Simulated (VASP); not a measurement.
# MgF2 (Pa-3) in VASP: further runs

Runs on MgF2. Level: LDA. Tasks: single point.

All numbers are computed with VASP 6.6.1; they aren't measurements. Logs are shortened: lines on timing, memory, paths and dates and some standing lists are left out, and cuts for length are marked.

## 1. The cell of the first run

Symmetry: Pa-3, No. 205, cubic system. The conventional cell has a = 4.870 Å, b = 4.870 Å, c = 4.870 Å, α = 90.00°, β = 90.00°, γ = 90.00°. Within 2.6 Å of Mg (site symmetry -3) lie 6 F at 1.99 Å. Within 2.7 Å of F (site symmetry 3) lie 3 Mg at 1.99 Å and 7 F at 2.59 to 2.68 Å.

## 2. Single point, LDA

File INCAR:

```
ALGO = Normal
EDIFF = 1E-6
ENCUT = 600
GGA_COMPAT = F
ISIF = 2
ISMEAR = 0
LASPH = T
LCHARG = F
LREAL = F
LWAVE = F
NBANDS = 60
NELM = 120
PREC = Accurate
SIGMA = 0.1
```

File KPOINTS:

```
k-points
0
Gamma
  4 4 4
```

File POSCAR:

```
MgF2
1.0
    4.8697241309      0.0000000000      0.0000000000
    0.0000000000      4.8697241309      0.0000000000
    0.0000000000      0.0000000000      4.8697241309
Mg F
4 8
Direct
    0.0000000000      0.5000000000      0.5000000000
    0.5000000000      0.5000000000      0.0000000000
    0.5000000000      0.0000000000      0.5000000000
    0.0000000000      0.0000000000      0.0000000000
    0.3409007804      0.1590992196      0.8409007804
    0.1590992196      0.8409007804      0.3409007804
    0.8409007804      0.3409007804      0.1590992196
    0.6590992196      0.6590992196      0.6590992196
    0.3409007804      0.3409007804      0.3409007804
    0.1590992196      0.6590992196      0.8409007804
    0.8409007804      0.1590992196      0.6590992196
    0.6590992196      0.8409007804      0.1590992196
```

Potentials or basis: VASP PAW LDA potentials, release 64 (Mg_sv, F).

The run is started by

```
$ cat potpaw_LDA.64/Mg_sv/POTCAR potpaw_LDA.64/F/POTCAR > POTCAR
$ mpirun -np 1 vasp_std > vasp.out
```

OUTCAR:

```text
EDIFF = 1E-6
   ENCUT = 600
   ISIF = 2
   ISMEAR = 0
   LASPH = T
   LREAL = F
   NELM = 120
   PREC = Accurate

 ion  position               nearest neighbor table
   1  0.000  0.500  0.500-   6 1.99   7 1.99   8 1.99   9 1.99  10 1.99  11 1.99
   2  0.500  0.500  0.000-   5 1.99   7 1.99   8 1.99   9 1.99  10 1.99  12 1.99
   3  0.500  0.000  0.500-   5 1.99   6 1.99   8 1.99   9 1.99  11 1.99  12 1.99
   4  0.000  0.000  0.000-   5 1.99   6 1.99   7 1.99  10 1.99  11 1.99  12 1.99
   5  0.341  0.159  0.841-   2 1.99   3 1.99   4 1.99
   6  0.159  0.841  0.341-   1 1.99   3 1.99   4 1.99
   7  0.841  0.341  0.159-   1 1.99   2 1.99   4 1.99
   8  0.659  0.659  0.659-   1 1.99   2 1.99   3 1.99
   9  0.341  0.341  0.341-   1 1.99   2 1.99   3 1.99
  10  0.159  0.659  0.841-   1 1.99   2 1.99   4 1.99
  11  0.841  0.159  0.659-   1 1.99   3 1.99   4 1.99
  12  0.659  0.841  0.159-   2 1.99   3 1.99   4 1.99

  LATTYP: Found a simple cubic cell.
 ALAT       =     4.8697241309

  Lattice vectors:

 A1 = (   4.8697241309,   0.0000000000,   0.0000000000)
 A2 = (   0.0000000000,   4.8697241309,   0.0000000000)
 A3 = (   0.0000000000,   0.0000000000,   4.8697241309)

Analysis of symmetry for initial positions (statically):
=====================================================================
 Subroutine PRICEL returns:
 Original cell was already a primitive cell.

 Routine SETGRP: Setting up the symmetry group for a
 simple cubic supercell.

 Subroutine GETGRP returns: Found 24 space group operations
 (whereof  6 operations were pure point group operations)
 out of a pool of 48 trial point group operations.

The static configuration has the point symmetry S_6 .
 The point group associated with its full space group is T_h .

Analysis of symmetry for dynamics (positions and initial velocities):
=====================================================================
 Subroutine PRICEL returns:
 Original cell was already a primitive cell.

 Routine SETGRP: Setting up the symmetry group for a
 simple cubic supercell.

 Subroutine GETGRP returns: Found 24 space group operations
 (whereof  6 operations were pure point group operations)
 out of a pool of 48 trial point group operations.

The dynamic configuration has the point symmetry S_6 .
 The point group associated with its full space group is T_h .

 Subroutine INISYM returns: Found 24 space group operations
 (whereof  6 operations are pure point group operations),
 and found     1 'primitive' translations

----------------------------------------------------------------------------------------

                                     Primitive cell

  volume of cell :     115.4817

  direct lattice vectors                    reciprocal lattice vectors
     4.869724131  0.000000000  0.000000000     0.205350441  0.000000000  0.000000000
     0.000000000  4.869724131  0.000000000     0.000000000  0.205350441  0.000000000
     0.000000000  0.000000000  4.869724131     0.000000000  0.000000000  0.205350441

  length of vectors
     4.869724131  4.869724131  4.869724131     0.205350441  0.205350441  0.205350441

  position of ions in fractional coordinates (direct lattice)
     0.000000000  0.500000000  0.500000000
     0.500000000  0.500000000  0.000000000
     0.500000000  0.000000000  0.500000000
     0.000000000  0.000000000  0.000000000
     0.340900780  0.159099220  0.840900780
     0.159099220  0.840900780  0.340900780
     0.840900780  0.340900780  0.159099220
     0.659099220  0.659099220  0.659099220
     0.340900780  0.340900780  0.340900780
     0.159099220  0.659099220  0.840900780
     0.840900780  0.159099220  0.659099220
     0.659099220  0.840900780  0.159099220

  ion indices of the primitive-cell ions
   primitive index   ion index
                 1           1
                 2           2
                 3           3
                 4           4
                 5           5
                 6           6
                 7           7
                 8           8
                 9           9
                10          10
                11          11
                12          12

----------------------------------------------------------------------------------------

 KPOINTS: k-points

Automatic generation of k-mesh.
 Grid dimensions read from file:
 generate k-points for:    4    4    4

 Generating k-lattice:

  Cartesian coordinates                     Fractional coordinates (reciprocal lattice)
     0.051337610  0.000000000  0.000000000     0.250000000  0.000000000  0.000000000
     0.000000000  0.051337610  0.000000000     0.000000000  0.250000000  0.000000000
     0.000000000  0.000000000  0.051337610     0.000000000  0.000000000  0.250000000

  Length of vectors
     0.051337610  0.051337610  0.051337610

  Shift w.r.t. Gamma in fractional coordinates (k-lattice)
     0.000000000  0.000000000  0.000000000

 Subroutine IBZKPT returns following result:
 ===========================================

 Found     11 irreducible k-points:

 Following reciprocal coordinates:
            Coordinates               Weight
  0.000000  0.000000  0.000000      1.000000
  0.250000  0.000000  0.000000      6.000000
  0.500000  0.000000  0.000000      3.000000
  0.250000  0.250000  0.000000     12.000000
  0.500000  0.250000  0.000000      6.000000
 -0.250000  0.500000  0.000000      6.000000
  0.500000  0.500000  0.000000      3.000000
  0.250000  0.250000  0.250000      8.000000
  0.500000  0.250000  0.250000     12.000000
  0.500000  0.500000  0.250000      6.000000
  0.500000  0.500000  0.500000      1.000000
   k-points           NKPTS =     11   k-points in BZ     NKDIM =     11   number of bands    NBANDS=     60
   number of dos      NEDOS =    301   number of ions     NIONS =     12
   total plane-waves  NPLWV =  64000
   dimension x,y,z NGX =    40 NGY =   40 NGZ =   40
   dimension x,y,z NGXF=    80 NGYF=   80 NGZF=   80
   ions per type =               4   8
   NGX,Y,Z   is equivalent  to a cutoff of  13.66, 13.66, 13.66 a.u.
   NGXF,Y,Z  is equivalent  to a cutoff of  27.31, 27.31, 27.31 a.u.
 SYSTEM =  unknown system
   PREC   = accura    normal or accurate (medium, high low for compatibility)
   ISTART =      0    job   : 0-new  1-cont  2-samecut
   ICHARG =      2    charge: 1-file 2-atom 10-const
   ISPIN  =      1    spin polarized calculation?
   LNONCOLLINEAR =      F non collinear calculations
   LSORBIT =      F    spin-orbit coupling
   LASPH  =      T    aspherical Exc in radial PAW
   ENCUT  =  600.0 eV  44.10 Ry    6.64 a.u.   9.73  9.73  9.73*2*pi/ulx,y,z
   NELM   =    120;   NELMIN=  2; NELMDL= -5     # of ELM steps
   EDIFF  = 0.1E-05   stopping-criterion for ELM
   LREAL  =      F    real-space projection
   EDIFFG = 0.1E-04   stopping-criterion for IOM
   NSW    =      0    number of steps for IOM
   IBRION =     -1    ionic relax: 0-MD 1-quasi-New 2-CG
   NFREE  =      0    steps in history (QN), initial steepest desc. (CG)
   ISIF   =      2    stress and relaxation
   ISYM   =      2    0-nonsym 1-usesym 2-fastsym
   POTIM  = 0.5000    time-step for ionic-motion
   TEBEG  =    0.0;   TEEND  =   0.0 temperature during run
   PSTRESS=    0.0 pullay stress
   NELECT =      96.0000    total number of electrons
   NUPDOWN=      -1.0000    fix difference up-down
   EMIN   =  10.00;   EMAX   =-10.00  energy-range for DOS
   EFERMI =   0.00;   METHOD = LEGACY
   ISMEAR =     0;   SIGMA  =   0.10  broadening in eV -4-tet -1-fermi 0-gaus
   EFERMI_NEDOS =   21; number of points for ismear=-14 and -15
   IALGO  =     38    algorithm
   IMIX   =      4    mixing-type and parameters
     AMIX     =   0.40;   BMIX     =  1.00
     AMIX_MAG =   1.60;   BMIX_MAG =  1.00
  volume/ion in A,a.u.               =       9.62        64.94
  Fermi-wavevector in a.u.,A,eV,Ry     =   1.539315  2.908884 32.238885  2.369491
  Thomas-Fermi vector in A             =   2.645560
   LORBIT       =      0    0 simple, 1 ext, 2 COOP (PROOUT), +10 PAW based schemes
   GGA     = CA    functional components
   LHFCALC =     F    Hartree Fock is set to
   AEXX    =    0.0000 exact exchange contribution
   IVDW    =     0    specifies the selected vdW correction
   LEPSILON=     F    determine dielectric tensor
   LRPA    =     F    only Hartree local field effects (RPA)
 non-spin polarized calculation
 Gauss-broadening in eV      SIGMA  =   0.10
  energy-cutoff  :      600.00
  volume of cell :      115.48
 maximum number of plane-waves:      3900
 NGX is ok and might be reduce to    40
   NGX = 19   NGY = 19   NGZ = 19

 number of electron      95.9999973 magnetization

 Free energy of the ion-electron system (eV)
  ---------------------------------------------------
  ext. energy  EPLUGINS =         0.00000000
  ---------------------------------------------------
  free energy    TOTEN  =       -68.69547975 eV

  energy without entropy =      -68.69547975  energy(sigma->0) =      -68.69547975

 E-fermi :  -0.0071     XC(G=0): -11.4108

 val. band max:       -0.7042746784   @ k =   0.0000   0.0000   0.0000
 cond. band min:       6.3771422337   @ k =   0.0000   0.0000   0.0000
 fundamental gap:      7.0814169121
 Fermi energy:        -0.0071162596

 k-point     1 :       0.0000    0.0000    0.0000
  band No.  band energies     occupation
      1     -70.5697      2.00000
      2     -70.5677      2.00000
      3     -70.5677      2.00000
      4     -70.5677      2.00000
      5     -38.1111      2.00000
      6     -38.1091      2.00000
[... 52 lines left out ...]
     59      14.4948      0.00000
     60      14.4948      0.00000

 k-point     2 :       0.2500    0.0000    0.0000
  band No.  band energies     occupation
      1     -70.5693      2.00000
      2     -70.5679      2.00000
      3     -70.5676      2.00000
      4     -70.5676      2.00000
      5     -38.1102      2.00000
      6     -38.1085      2.00000
[... 564 lines left out ...]
      4     -70.5680      2.00000
      5     -38.1117      2.00000
      6     -38.1117      2.00000
[... 52 lines left out ...]
     59      14.9442      0.00000
     60      14.9442      0.00000

------------------------ aborting loop because EDIFF is reached ----------------------------------------

  FORCE on cell =-STRESS in cart. coord.  units (eV):
  Direction    XX          YY          ZZ          XY          YZ          ZX
  --------------------------------------------------------------------------------------
  -------------------------------------------------------------------------------------
  Total       -0.1208140     -0.1208140     -0.1208140      0.0000000     -0.0000000     -0.0000000
  in kB       -1.6761572     -1.6761572     -1.6761572      0.0000000     -0.0000000     -0.0000000
  external PRESSURE =      -1.6761572 kB  Pullay stress =       0.0000000 kB

 VOLUME and BASIS-vectors are now :
 -----------------------------------------------------------------------------
  energy-cutoff  :      600.00
  volume of cell :      115.48
      direct lattice vectors                 reciprocal lattice vectors
     4.869724131  0.000000000  0.000000000     0.205350441  0.000000000  0.000000000
     0.000000000  4.869724131  0.000000000     0.000000000  0.205350441  0.000000000
     0.000000000  0.000000000  4.869724131     0.000000000  0.000000000  0.205350441

 POSITION                                       TOTAL-FORCE (eV/Angst)
 -----------------------------------------------------------------------------------
      0.00000      2.43486      2.43486        -0.000000      0.000000     -0.000000
      2.43486      2.43486      0.00000        -0.000000      0.000000     -0.000000
      2.43486      0.00000      2.43486        -0.000000      0.000000     -0.000000
      0.00000      0.00000      0.00000        -0.000000      0.000000     -0.000000
      1.66009      0.77477      4.09495         0.002983     -0.002983      0.002983
      0.77477      4.09495      1.66009        -0.002983      0.002983      0.002983
      4.09495      1.66009      0.77477         0.002983      0.002983     -0.002983
      3.20963      3.20963      3.20963        -0.002983     -0.002983     -0.002983
      1.66009      1.66009      1.66009         0.002983      0.002983      0.002983
      0.77477      3.20963      4.09495        -0.002983     -0.002983      0.002983
      4.09495      0.77477      3.20963         0.002983     -0.002983     -0.002983
      3.20963      4.09495      0.77477        -0.002983      0.002983     -0.002983
 -----------------------------------------------------------------------------------
    total drift:                               -0.000000      0.000000     -0.000000

  FREE ENERGIE OF THE ION-ELECTRON SYSTEM (eV)
  ---------------------------------------------------
  free  energy   TOTEN  =       -68.6954797453 eV

  energy  without entropy=      -68.6954797453  energy(sigma->0) =      -68.69547975
```

Run time: 86 s. Hardware: 1 thread of Intel Xeon Platinum 8259CL at 2.50GHz (Skylake/Cascade Lake), shared host; peak memory 0.22 GiB.

What came out:

```
Free energy            : -68.6955 eV
Pressure               : -0.2 GPa
Largest force          : 0.005 eV/Å
Band gap on the k mesh : 7.08 eV
```

Forces in eV/Å, atoms in the order of the input:
```
Mg   0.000  0.000  0.000
Mg   0.000  0.000  0.000
Mg   0.000  0.000  0.000
Mg   0.000  0.000  0.000
F    0.003 -0.003  0.003
F   -0.003  0.003  0.003
F    0.003  0.003 -0.003
F   -0.003 -0.003 -0.003
F    0.003  0.003  0.003
F   -0.003 -0.003  0.003
F    0.003 -0.003 -0.003
F   -0.003  0.003 -0.003
```

Levels at points of the mesh, in eV from the valence-band top:
| k point | band 45 | band 46 | band 47 | band 48 | band 49 | band 50 | band 51 | band 52 |
| --- | --- | --- | --- | --- | --- | --- | --- | --- |
| (0.00, 0.00, 0.00) | -0.34 | 0.00 | 0.00 | 0.00 | 7.08 | 12.72 | 12.72 | 12.72 |
| (0.50, 0.00, 0.00) | -0.32 | -0.32 | -0.07 | -0.07 | 9.41 | 9.41 | 13.10 | 13.10 |
| (0.50, 0.50, 0.00) | -0.31 | -0.31 | -0.31 | -0.31 | 10.97 | 10.97 | 10.97 | 10.97 |
| (0.50, 0.50, 0.50) | -0.55 | -0.55 | -0.55 | -0.55 | 12.03 | 12.03 | 12.03 | 12.03 |

Caveat: the cutoff is under 1.25 times the usual one of these potentials, so pressure, stress and relaxed cells hold a basis-set (Pulay) error.

(Part 1 of 2 ends here.)
